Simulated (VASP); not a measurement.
# TiB2 (P6/mmm) in VASP: single point with LDA

Aim: the single point of TiB2 with LDA.

All numbers are computed with VASP 6.6.1; they aren't measurements. Logs are shortened: lines on timing, memory, paths and dates and some standing lists are left out, and cuts for length are marked.

## (1) The cell of the first run

The structure is hexagonal, space group P6/mmm (No. 191). The conventional cell has a = 3.026 Å, b = 3.026 Å, c = 3.229 Å, α = 90.00°, β = 90.00°, γ = 120.00°. Within 3.1 Å of Ti (site symmetry 6/mmm) lie 12 B at 2.38 Å and 6 Ti at 3.03 Å. Within 2.4 Å of B (site symmetry -6m2) lie 3 B at 1.75 Å and 6 Ti at 2.38 Å.

## (2) Single point, LDA

Input file INCAR:

```
SYSTEM = TiB2
PREC     = Accurate       ! precision mode
ENCUT    = 500            ! plane-wave cutoff, eV
EDIFF    = 1E-6           ! SCF threshold, eV
ISMEAR   = 0              ! smearing method
SIGMA    = 0.1            ! smearing width, eV
LREAL    = .False.        ! projectors in reciprocal space
LASPH    = .True.         ! aspherical terms in the spheres
NELM     = 120            ! most SCF steps
ALGO     = Normal         ! electronic algorithm
ISIF     = 2              ! what is computed and relaxed
LWAVE    = .False.        ! write WAVECAR
LCHARG   = .True.         ! write CHGCAR
LELF     = .True.         ! ELF
LVHAR    = .True.       
NBANDS   = 16             ! bands
GGA_COMPAT= .False.
```

Input file KPOINTS:

```
regular mesh
0
Gamma
  15 15 14
  0 0 0
```

Input file POSCAR:

```
TiB2
1.0
    3.0259273100      0.0000000000      0.0000000000
   -1.5129636600      2.6205299200      0.0000000000
    0.0000000000      0.0000000000      3.2287677100
Ti B
1 2
Direct
    0.0000000000      0.0000000000      0.0000000000
    0.3333333300      0.6666666700      0.5000000000
    0.6666666700      0.3333333300      0.5000000000
```

Potentials or basis: VASP PAW LDA potentials, release 64 (Ti_sv, B).

Run with:

```bash
> cat potpaw_LDA.64/Ti_sv/POTCAR potpaw_LDA.64/B/POTCAR > POTCAR
> mpirun -np 1 vasp_std > vasp.out
```

OUTCAR:

```text
SYSTEM = TiB2
   PREC = Accurate
   ENCUT = 500
   EDIFF = 1E-6
   ISMEAR = 0
   LREAL = .False.
   LASPH = .True.
   NELM = 120
   ISIF = 2

 ion  position               nearest neighbor table
   1  0.000  0.000  0.000-   2 2.38   3 2.38   2 2.38   3 2.38   3 2.38   3 2.38   2 2.38   2 2.38
                             3 2.38   3 2.38   2 2.38   2 2.38
   2  0.333  0.667  0.500-   3 1.75   3 1.75   3 1.75   1 2.38   1 2.38   1 2.38   1 2.38   1 2.38
                             1 2.38
   3  0.667  0.333  0.500-   2 1.75   2 1.75   2 1.75   1 2.38   1 2.38   1 2.38   1 2.38   1 2.38
                             1 2.38

  LATTYP: Found a hexagonal cell.
 ALAT       =     3.0259273100
 C/A-ratio  =     1.0670341285

  Lattice vectors:

 A1 = (   3.0259273100,   0.0000000000,   0.0000000000)
 A2 = (  -1.5129636600,   2.6205299200,   0.0000000000)
 A3 = (   0.0000000000,   0.0000000000,   3.2287677100)

Analysis of symmetry for initial positions (statically):
=====================================================================
 Subroutine PRICEL returns:
 Original cell was already a primitive cell.

 Routine SETGRP: Setting up the symmetry group for a
 hexagonal supercell.

 Subroutine GETGRP returns: Found 24 space group operations
 (whereof 24 operations were pure point group operations)
 out of a pool of 24 trial point group operations.

The static configuration has the point symmetry D_6h.

Analysis of symmetry for dynamics (positions and initial velocities):
=====================================================================
 Subroutine PRICEL returns:
 Original cell was already a primitive cell.

 Routine SETGRP: Setting up the symmetry group for a
 hexagonal supercell.

 Subroutine GETGRP returns: Found 24 space group operations
 (whereof 24 operations were pure point group operations)
 out of a pool of 24 trial point group operations.

The dynamic configuration has the point symmetry D_6h.

 Subroutine INISYM returns: Found 24 space group operations
 (whereof 24 operations are pure point group operations),
 and found     1 'primitive' translations

----------------------------------------------------------------------------------------

                                     Primitive cell

  volume of cell :      25.6026

  direct lattice vectors                    reciprocal lattice vectors
     3.025927310  0.000000000  0.000000000     0.330477205  0.190801104  0.000000000
    -1.512963660  2.620529920  0.000000000     0.000000000  0.381602207  0.000000000
     0.000000000  0.000000000  3.228767710     0.000000000  0.000000000  0.309715684

  length of vectors
     3.025927310  3.025927312  3.228767710     0.381602207  0.381602207  0.309715684

  position of ions in fractional coordinates (direct lattice)
     0.000000000  0.000000000  0.000000000
     0.333333330  0.666666670  0.500000000
     0.666666670  0.333333330  0.500000000

  ion indices of the primitive-cell ions
   primitive index   ion index
                 1           1
                 2           2
                 3           3

----------------------------------------------------------------------------------------

 KPOINTS: regular mesh

Automatic generation of k-mesh.
 Grid dimensions read from file:
 generate k-points for:   15   15   14

 Generating k-lattice:

  Cartesian coordinates                     Fractional coordinates (reciprocal lattice)
     0.022031814  0.012720074  0.000000000     0.066666667  0.000000000  0.000000000
     0.000000000  0.025440147  0.000000000     0.000000000  0.066666667  0.000000000
     0.000000000  0.000000000  0.022122549     0.000000000  0.000000000  0.071428571

  Length of vectors
     0.025440147  0.025440147  0.022122549

  Shift w.r.t. Gamma in fractional coordinates (k-lattice)
     0.000000000  0.000000000  0.000000000

 Subroutine IBZKPT returns following result:
 ===========================================

 Found    216 irreducible k-points:

 Following reciprocal coordinates:
            Coordinates               Weight
  0.000000  0.000000  0.000000      1.000000
  0.066667  0.000000  0.000000      6.000000
  0.133333  0.000000  0.000000      6.000000
  0.200000  0.000000  0.000000      6.000000
  0.266667  0.000000  0.000000      6.000000
  0.333333  0.000000  0.000000      6.000000
[... 16 lines left out ...]
  0.333333  0.200000  0.000000     12.000000
  0.400000  0.200000  0.000000      6.000000
 [... further k-points ...]
   k-points           NKPTS =    216   k-points in BZ     NKDIM =    216   number of bands    NBANDS=     16
   number of dos      NEDOS =    301   number of ions     NIONS =      3
   total plane-waves  NPLWV =  13824
   dimension x,y,z NGX =    24 NGY =   24 NGZ =   24
   dimension x,y,z NGXF=    48 NGYF=   48 NGZF=   48
   ions per type =               1   2
   NGX,Y,Z   is equivalent  to a cutoff of  13.19, 13.19, 12.36 a.u.
   NGXF,Y,Z  is equivalent  to a cutoff of  26.37, 26.37, 24.71 a.u.
 SYSTEM =  TiB2
   PREC   = accura    normal or accurate (medium, high low for compatibility)
   ISTART =      0    job   : 0-new  1-cont  2-samecut
   ICHARG =      2    charge: 1-file 2-atom 10-const
   ISPIN  =      1    spin polarized calculation?
   LNONCOLLINEAR =      F non collinear calculations
   LSORBIT =      F    spin-orbit coupling
   LASPH  =      T    aspherical Exc in radial PAW
   ENCUT  =  500.0 eV  36.75 Ry    6.06 a.u.   5.52  5.52  5.89*2*pi/ulx,y,z
   NELM   =    120;   NELMIN=  2; NELMDL= -5     # of ELM steps
   EDIFF  = 0.1E-05   stopping-criterion for ELM
   LREAL  =      F    real-space projection
   EDIFFG = 0.1E-04   stopping-criterion for IOM
   NSW    =      0    number of steps for IOM
   IBRION =     -1    ionic relax: 0-MD 1-quasi-New 2-CG
   NFREE  =      0    steps in history (QN), initial steepest desc. (CG)
   ISIF   =      2    stress and relaxation
   ISYM   =      2    0-nonsym 1-usesym 2-fastsym
   POTIM  = 0.5000    time-step for ionic-motion
   TEBEG  =    0.0;   TEEND  =   0.0 temperature during run
   PSTRESS=    0.0 pullay stress
   NELECT =      18.0000    total number of electrons
   NUPDOWN=      -1.0000    fix difference up-down
   EMIN   =  10.00;   EMAX   =-10.00  energy-range for DOS
   EFERMI =   0.00;   METHOD = LEGACY
   ISMEAR =     0;   SIGMA  =   0.10  broadening in eV -4-tet -1-fermi 0-gaus
   EFERMI_NEDOS =   21; number of points for ismear=-14 and -15
   IALGO  =     38    algorithm
   IMIX   =      4    mixing-type and parameters
     AMIX     =   0.40;   BMIX     =  1.00
     AMIX_MAG =   1.60;   BMIX_MAG =  1.00
  volume/ion in A,a.u.               =       8.53        57.59
  Fermi-wavevector in a.u.,A,eV,Ry     =   1.455697  2.750868 28.831460  2.119053
  Thomas-Fermi vector in A             =   2.572701
   LORBIT       =      0    0 simple, 1 ext, 2 COOP (PROOUT), +10 PAW based schemes
   GGA     = CA    functional components
   LHFCALC =     F    Hartree Fock is set to
   AEXX    =    0.0000 exact exchange contribution
   IVDW    =     0    specifies the selected vdW correction
   LEPSILON=     F    determine dielectric tensor
   LRPA    =     F    only Hartree local field effects (RPA)
 non-spin polarized calculation
 Gauss-broadening in eV      SIGMA  =   0.10
  energy-cutoff  :      500.00
  volume of cell :       25.60
 maximum number of plane-waves:       672
 NGX is ok and might be reduce to    24

 number of electron      18.0000002 magnetization

 Free energy of the ion-electron system (eV)
  ---------------------------------------------------
  ext. energy  EPLUGINS =         0.00000000
  ---------------------------------------------------
  free energy    TOTEN  =       -26.88716151 eV

  energy without entropy =      -26.88528960  energy(sigma->0) =      -26.88622555

 E-fermi :   9.9654     XC(G=0): -12.9621

 val. band max:        9.9632127323   @ k =   0.2000   0.2000   0.1429
 cond. band min:       9.9683732594   @ k =   0.0667   0.0667   0.2857
 fundamental gap:      0.0051605271
 Fermi energy:         9.9654476600

 k-point     1 :       0.0000    0.0000    0.0000
  band No.  band energies     occupation
      1     -46.2954      2.00000
      2     -23.0424      2.00000
      3     -22.7100      2.00000
      4     -22.7100      2.00000
      5      -3.3653      2.00000
      6       7.3589      2.00000
[... 8 lines left out ...]
     15      15.7619      0.00000
     16      17.0870      0.00000

 k-point     2 :       0.0667    0.0000    0.0000
  band No.  band energies     occupation
      1     -46.2929      2.00000
      2     -23.0393      2.00000
      3     -22.7288      2.00000
      4     -22.7143      2.00000
      5      -3.2799      2.00000
      6       7.1178      2.00000
[... 8 lines left out ...]
     15      16.2956      0.00000
     16      17.3455      0.00000

 k-point     3 :       0.1333    0.0000    0.0000
  band No.  band energies     occupation
      1     -46.2857      2.00000
      2     -23.0304      2.00000
      3     -22.7818      2.00000
      4     -22.7263      2.00000
      5      -3.0271      2.00000
      6       6.4631      2.00000
[... 8 lines left out ...]
     15      17.4644      0.00000
     16      18.1208      0.00000

 k-point     4 :       0.2000    0.0000    0.0000
  band No.  band energies     occupation
      1     -46.2752      2.00000
      2     -23.0174      2.00000
      3     -22.8590      2.00000
      4     -22.7439      2.00000
      5      -2.6162      2.00000
      6       5.5489      2.00000
[... 8 lines left out ...]
     15      17.7708      0.00000
     16      18.9252      0.00000

 k-point     5 :       0.2667    0.0000    0.0000
  band No.  band energies     occupation
      1     -46.2631      2.00000
      2     -23.0024      2.00000
      3     -22.9466      2.00000
      4     -22.7642      2.00000
      5      -2.0605      2.00000
      6       4.5071      2.00000
[... 8 lines left out ...]
     15      17.2983      0.00000
     16      19.1818      0.00000

 k-point     6 :       0.3333    0.0000    0.0000
  band No.  band energies     occupation
      1     -46.2515      2.00000
      2     -23.0294      2.00000
      3     -22.9880      2.00000
      4     -22.7834      2.00000
      5      -1.3759      2.00000
      6       3.4215      2.00000
[... 8 lines left out ...]
     15      17.4343      0.00000
     16      18.9453      0.00000
[... 267 lines left out ...]
 k-point    21 :       0.2000    0.2000    0.0000
  band No.  band energies     occupation
      1     -46.2487      2.00000
      2     -23.0107      2.00000
      3     -22.9846      2.00000
      4     -22.8278      2.00000
      5      -1.2198      2.00000
      6       3.8766      2.00000
[... 8 lines left out ...]
     15      18.4778      0.00000
     16      19.7044      0.00000

 k-point    22 :       0.2667    0.2000    0.0000
  band No.  band energies     occupation
      1     -46.2401      2.00000
      2     -23.0495      2.00000
      3     -22.9739      2.00000
      4     -22.8642      2.00000
      5      -0.4924      2.00000
      6       3.1138      2.00000
[... 8 lines left out ...]
     15      18.6084      0.00000
     16      19.8962      0.00000

 k-point    23 :       0.3333    0.2000    0.0000
  band No.  band energies     occupation
      1     -46.2342      2.00000
      2     -23.0737      2.00000
      3     -22.9667      2.00000
      4     -22.8909      2.00000
      5       0.3382      2.00000
      6       2.1987      2.00000
[... 8 lines left out ...]
     15      18.7294      0.00000
     16      19.9576      0.00000

 k-point    24 :       0.4000    0.2000    0.0000
  band No.  band energies     occupation
      1     -46.2322      2.00000
      2     -23.0818      2.00000
      3     -22.9642      2.00000
      4     -22.9007      2.00000
      5       1.2306      2.00000
      6       1.2657      2.00000
[... 8 lines left out ...]
     15      18.7957      0.00000
     16      19.9754      0.00000

 [... further k-points ...]

------------------------ aborting loop because EDIFF is reached ----------------------------------------

  FORCE on cell =-STRESS in cart. coord.  units (eV):
  Direction    XX          YY          ZZ          XY          YZ          ZX
  --------------------------------------------------------------------------------------
  -------------------------------------------------------------------------------------
  Total       -1.5152383     -1.5152383     -1.8759924      0.0000000      0.0000000      0.0000000
  in kB      -94.8215595    -94.8215595   -117.3970671      0.0000002      0.0000000      0.0000000
  external PRESSURE =    -102.3467287 kB  Pullay stress =       0.0000000 kB

 VOLUME and BASIS-vectors are now :
 -----------------------------------------------------------------------------
  energy-cutoff  :      500.00
  volume of cell :       25.60
      direct lattice vectors                 reciprocal lattice vectors
     3.025927310  0.000000000  0.000000000     0.330477205  0.190801104  0.000000000
    -1.512963660  2.620529920  0.000000000     0.000000000  0.381602207  0.000000000
     0.000000000  0.000000000  3.228767710     0.000000000  0.000000000  0.309715684

 POSITION                                       TOTAL-FORCE (eV/Angst)
 -----------------------------------------------------------------------------------
      0.00000      0.00000      0.00000        -0.000000      0.000000      0.000000
     -0.00000      1.74702      1.61438         0.000000      0.000000      0.000000
      1.51296      0.87351      1.61438        -0.000000     -0.000000     -0.000000
 -----------------------------------------------------------------------------------
    total drift:                                0.000000     -0.000000     -0.000000

  FREE ENERGIE OF THE ION-ELECTRON SYSTEM (eV)
  ---------------------------------------------------
  free  energy   TOTEN  =       -26.8871615101 eV

  energy  without entropy=      -26.8852895951  energy(sigma->0) =      -26.88622555
```

Wall time 54 s (1 thread of Intel Xeon (Emerald Rapids), shared host); peak memory 0.19 GiB.

Results:

```
Free energy            : -26.8872 eV
Pressure               : -10.2 GPa
Band gap on the k mesh : zero (bands 9 and 10 overlap by 0.59 eV)
```

Stress tensor (GPa, compression positive):
```
 -9.48   0.00   0.00
  0.00  -9.48   0.00
  0.00   0.00 -11.74
```

Levels at points of the mesh, in eV from the Fermi level:
```
           k point  band 7  band 8  band 9  band 10  band 11  band 12
(0.00, 0.00, 0.00)   -2.61   -2.29   -2.15     1.86     1.86     3.62
(0.00, 0.00, 0.50)   -0.55   -0.55   -0.20    -0.20     0.40     0.40
```

Caveat: the cell stands under tension.
